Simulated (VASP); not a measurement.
# In7GaAs8 (F-43m) in VASP: further runs, part 2 of 2

VASP 6.6.1. Earlier steps stand in the parts before.

### Step 3. Single point, PBEsol

The input, INCAR:

```
SYSTEM = In7GaAs8
PREC = Accurate ; ENCUT = 520
EDIFF = 1E-6 ; ISMEAR = 0
SIGMA = 0.1 ; LREAL = Auto
LASPH = .TRUE. ; NELM = 100
ALGO = Normal ; ISIF = 2
LWAVE = .FALSE. ; LCHARG = .FALSE.
GGA = PS ; NBANDS = 86
```

The input, KPOINTS:

```
regular mesh
0
G
  6 6 6
  0 0 0
```

The input, POSCAR:

```
In7GaAs8
1.0
   -6.0351330198      0.0000000000      6.0351330198
   -6.0351330198     -6.0351330198      0.0000000000
    0.0000000000     -6.0351330198      6.0351330198
Ga In As
1 7 8
Direct
    0.0000000000      0.5000000000      0.0000000000
    0.0005162881     -0.0005162881      0.0005162881
    0.0005162881      0.5005162881      0.4994837119
    0.0005162881     -0.0005162881      0.4994837119
    0.4994837119      0.5005162881      0.0005162881
    0.4994837119     -0.0005162881      0.0005162881
    0.4994837119      0.5005162881      0.4994837119
    0.5000000000      0.0000000000      0.5000000000
    0.1199925718      0.1400222847      0.1199925718
    0.1199925718      0.6199925718      0.1199925718
    0.1249737919      0.1250087360      0.6250087360
    0.1199925718      0.6199925718      0.6400222847
    0.6250087360      0.1250087360      0.1249737919
    0.6400222847      0.6199925718      0.1199925718
    0.6250087360      0.1250087360      0.6250087360
    0.6250087360      0.6249737919      0.6250087360
```

Potentials or basis: VASP PAW PBE potentials, release 64 (Ga_d, In_d, As).

On the command line:

```console
$ cat potpaw_PBE.64/Ga_d/POTCAR potpaw_PBE.64/In_d/POTCAR potpaw_PBE.64/As/POTCAR > POTCAR
$ mpirun -np 1 vasp_std > vasp.out
```

OUTCAR:

```text
SYSTEM = In7GaAs8
   PREC = Accurate
   ENCUT = 520
   EDIFF = 1E-6
   ISMEAR = 0
   LREAL = Auto
   LASPH = .TRUE.
   NELM = 100
   ISIF = 2
   GGA = PS

 ion  position               nearest neighbor table
   1  0.000  0.500  0.000-   9 2.51  12 2.51  14 2.51  10 2.51
   2  0.001  0.999  0.001-  11 2.62  13 2.62  10 2.65   9 2.65
   3  0.001  0.501  0.499-  11 2.62  16 2.62  10 2.65  12 2.65
   4  0.001  0.999  0.499-  11 2.62  15 2.62  12 2.65   9 2.65
   5  0.499  0.501  0.001-  13 2.62  16 2.62  10 2.65  14 2.65
   6  0.499  0.999  0.001-  13 2.62  15 2.62  14 2.65   9 2.65
[... 8 lines left out ...]
  15  0.625  0.125  0.625-   8 2.61   6 2.62   7 2.62   4 2.62
  16  0.625  0.625  0.625-   8 2.61   7 2.62   3 2.62   5 2.62

  LATTYP: Found a face centered cubic cell.
 ALAT       =    12.0702660396

  Lattice vectors:

 A1 = (  -6.0351330198,   0.0000000000,   6.0351330198)
 A2 = (  -6.0351330198,  -6.0351330198,   0.0000000000)
 A3 = (   0.0000000000,  -6.0351330198,   6.0351330198)

Analysis of symmetry for initial positions (statically):
=====================================================================
 Subroutine PRICEL returns:
 Original cell was already a primitive cell.

 Routine SETGRP: Setting up the symmetry group for a
 face centered cubic supercell.

 Subroutine GETGRP returns: Found 24 space group operations
 (whereof  4 operations were pure point group operations)
 out of a pool of 48 trial point group operations.

The static configuration has the point symmetry C_2v.
 The point group associated with its full space group is T_d .

Analysis of symmetry for dynamics (positions and initial velocities):
=====================================================================
 Subroutine PRICEL returns:
 Original cell was already a primitive cell.

 Routine SETGRP: Setting up the symmetry group for a
 face centered cubic supercell.

 Subroutine GETGRP returns: Found 24 space group operations
 (whereof  4 operations were pure point group operations)
 out of a pool of 48 trial point group operations.

The dynamic configuration has the point symmetry C_2v.
 The point group associated with its full space group is T_d .

 Subroutine INISYM returns: Found 24 space group operations
 (whereof  4 operations are pure point group operations),
 and found     1 'primitive' translations

----------------------------------------------------------------------------------------

                                     Primitive cell

  volume of cell :     439.6333

  direct lattice vectors                    reciprocal lattice vectors
    -6.035133020  0.000000000  6.035133020    -0.082848215  0.082848215  0.082848215
    -6.035133020 -6.035133020  0.000000000    -0.082848215 -0.082848215 -0.082848215
     0.000000000 -6.035133020  6.035133020     0.082848215 -0.082848215  0.082848215

  length of vectors
     8.534966967  8.534966967  8.534966967     0.143497318  0.143497318  0.143497318

  position of ions in fractional coordinates (direct lattice)
     0.000000000  0.500000000  0.000000000
     0.000516288  0.999483712  0.000516288
     0.000516288  0.500516288  0.499483712
     0.000516288  0.999483712  0.499483712
[... 62 lines left out ...]
  0.333333  0.000000  0.000000      8.000000
  0.500000  0.000000  0.000000      4.000000
  0.166667  0.166667  0.000000      6.000000
  0.333333  0.166667  0.000000     24.000000
[... 8 lines left out ...]
 -0.333333  0.333333  0.166667     24.000000
 -0.333333  0.500000  0.166667     12.000000
   k-points           NKPTS =     16   k-points in BZ     NKDIM =     16   number of bands    NBANDS=     86
   number of dos      NEDOS =    301   number of ions     NIONS =     16
   total plane-waves  NPLWV = 262144
   dimension x,y,z NGX =    64 NGY =   64 NGZ =   64
   dimension x,y,z NGXF=   128 NGYF=  128 NGZF=  128
   ions per type =               1   7   8
   NGX,Y,Z   is equivalent  to a cutoff of  12.47, 12.47, 12.47 a.u.
   NGXF,Y,Z  is equivalent  to a cutoff of  24.93, 24.93, 24.93 a.u.
 SYSTEM =  In7GaAs8
   PREC   = accura    normal or accurate (medium, high low for compatibility)
   ISTART =      0    job   : 0-new  1-cont  2-samecut
   ICHARG =      2    charge: 1-file 2-atom 10-const
   ISPIN  =      1    spin polarized calculation?
   LNONCOLLINEAR =      F non collinear calculations
   LSORBIT =      F    spin-orbit coupling
   LASPH  =      T    aspherical Exc in radial PAW
   ENCUT  =  520.0 eV  38.22 Ry    6.18 a.u.  15.87 15.87 15.87*2*pi/ulx,y,z
   NELM   =    100;   NELMIN=  2; NELMDL= -5     # of ELM steps
   EDIFF  = 0.1E-05   stopping-criterion for ELM
   LREAL  =      T    real-space projection
   EDIFFG = 0.1E-04   stopping-criterion for IOM
   NSW    =      0    number of steps for IOM
   IBRION =     -1    ionic relax: 0-MD 1-quasi-New 2-CG
   NFREE  =      0    steps in history (QN), initial steepest desc. (CG)
   ISIF   =      2    stress and relaxation
   ISYM   =      2    0-nonsym 1-usesym 2-fastsym
   POTIM  = 0.5000    time-step for ionic-motion
   TEBEG  =    0.0;   TEEND  =   0.0 temperature during run
   PSTRESS=    0.0 pullay stress
   NELECT =     144.0000    total number of electrons
   NUPDOWN=      -1.0000    fix difference up-down
   EMIN   =  10.00;   EMAX   =-10.00  energy-range for DOS
   EFERMI =   0.00;   METHOD = LEGACY
   ISMEAR =     0;   SIGMA  =   0.10  broadening in eV -4-tet -1-fermi 0-gaus
   EFERMI_NEDOS =   21; number of points for ismear=-14 and -15
   IALGO  =     38    algorithm
   IMIX   =      4    mixing-type and parameters
     AMIX     =   0.40;   BMIX     =  1.00
     AMIX_MAG =   1.60;   BMIX_MAG =  1.00
  volume/ion in A,a.u.               =      27.48       185.42
  Fermi-wavevector in a.u.,A,eV,Ry     =   1.128493  2.132542 17.326967  1.273496
  Thomas-Fermi vector in A             =   2.265183
   LORBIT       =      0    0 simple, 1 ext, 2 COOP (PROOUT), +10 PAW based schemes
   GGA     = PS    functional components
   LHFCALC =     F    Hartree Fock is set to
   AEXX    =    0.0000 exact exchange contribution
   IVDW    =     0    specifies the selected vdW correction
   LEPSILON=     F    determine dielectric tensor
   LRPA    =     F    only Hartree local field effects (RPA)
 non-spin polarized calculation
 Gauss-broadening in eV      SIGMA  =   0.10
  energy-cutoff  :      520.00
  volume of cell :      439.63
 maximum number of plane-waves:     11890
   NGX = 31   NGY = 31   NGZ = 31

 number of electron     143.9999937 magnetization

 Free energy of the ion-electron system (eV)
  ---------------------------------------------------
  ext. energy  EPLUGINS =         0.00000000
  ---------------------------------------------------
  free energy    TOTEN  =       -68.37254415 eV

  energy without entropy =      -68.37128273  energy(sigma->0) =      -68.37191344

 E-fermi :   4.2077     XC(G=0):  -9.2640

 val. band max:        4.1433503617   @ k =   0.0000   0.0000   0.0000
 cond. band min:       4.7630148147   @ k =   0.1667   0.0000   0.0000
 fundamental gap:      0.6196644530
 Fermi energy:         4.2076857410

 k-point     1 :       0.0000    0.0000    0.0000
  band No.  band energies     occupation
      1     -10.6787      2.00000
      2     -10.6787      2.00000
      3     -10.6787      2.00000
      4     -10.6078      2.00000
      5     -10.6078      2.00000
      6     -10.3196      2.00000
[... 1381 lines left out ...]
     83       7.9372      0.00000
     84       8.0431      0.00000
 [bands above 84 left out]

------------------------ aborting loop because EDIFF is reached ----------------------------------------

  FORCE on cell =-STRESS in cart. coord.  units (eV):
  Direction    XX          YY          ZZ          XY          YZ          ZX
  --------------------------------------------------------------------------------------
  -------------------------------------------------------------------------------------
  Total        0.2876110      0.2876110      0.2876110      0.0000000      0.0000000      0.0000000
  in kB        1.0481550      1.0481550      1.0481550      0.0000000      0.0000000      0.0000000
  external PRESSURE =       1.0481550 kB  Pullay stress =       0.0000000 kB

 VOLUME and BASIS-vectors are now :
 -----------------------------------------------------------------------------
  energy-cutoff  :      520.00
  volume of cell :      439.63
      direct lattice vectors                 reciprocal lattice vectors
    -6.035133020  0.000000000  6.035133020    -0.082848215  0.082848215  0.082848215
    -6.035133020 -6.035133020  0.000000000    -0.082848215 -0.082848215 -0.082848215
     0.000000000 -6.035133020  6.035133020     0.082848215 -0.082848215  0.082848215

 POSITION                                       TOTAL-FORCE (eV/Angst)
 -----------------------------------------------------------------------------------
     -3.01757     -3.01757      0.00000        -0.000000      0.000000      0.000000
     -6.03513     -6.03513      0.00623        -0.000000      0.000000      0.018677
     -3.02380     -6.03513      3.01757        -0.018677      0.000000      0.000000
     -6.03513     -9.04647      3.01757        -0.000000      0.018677      0.000000
     -6.03513     -3.02380      3.01757        -0.000000     -0.018677      0.000000
     -9.04647     -6.03513      3.01757         0.018677      0.000000      0.000000
[... 8 lines left out ...]
     -4.52646     -4.52646      7.54402         0.000605      0.000605     -0.000605
     -7.54381     -7.54381      7.54402        -0.000605     -0.000605     -0.000605
 -----------------------------------------------------------------------------------
    total drift:                               -0.000001     -0.000001      0.000001

  FREE ENERGIE OF THE ION-ELECTRON SYSTEM (eV)
  ---------------------------------------------------
  free  energy   TOTEN  =       -68.3725441453 eV

  energy  without entropy=      -68.3712827312  energy(sigma->0) =      -68.37191344
```

It took 17 min on 1 thread of AMD EPYC 7R13 (Zen 3), shared host; peak memory 0.75 GiB.

What came out:

* Free energy: -68.3725 eV
* Pressure: 0.1 GPa
* Largest force: 0.019 eV/Å
* Band gap on the k mesh: zero (filled and empty bands touch)

Forces on the atoms (eV/Å):
```
Ga   0.000  0.000  0.000
In   0.000  0.000  0.019
In  -0.019  0.000  0.000
In   0.000  0.019  0.000
In   0.000 -0.019  0.000
In   0.019  0.000  0.000
In   0.000  0.000 -0.019
In   0.000  0.000  0.000
As  -0.002 -0.002 -0.002
As   0.002  0.002 -0.002
As  -0.001  0.001  0.001
As   0.002 -0.002  0.002
As   0.001 -0.001  0.001
As  -0.002  0.002  0.002
As   0.001  0.001 -0.001
As  -0.001 -0.001 -0.001
```

Caveat: the PAW data sets were made with another functional, which shifts forces and pressure a little; spin-orbit coupling is left out, which moves the levels of the heavy elements.
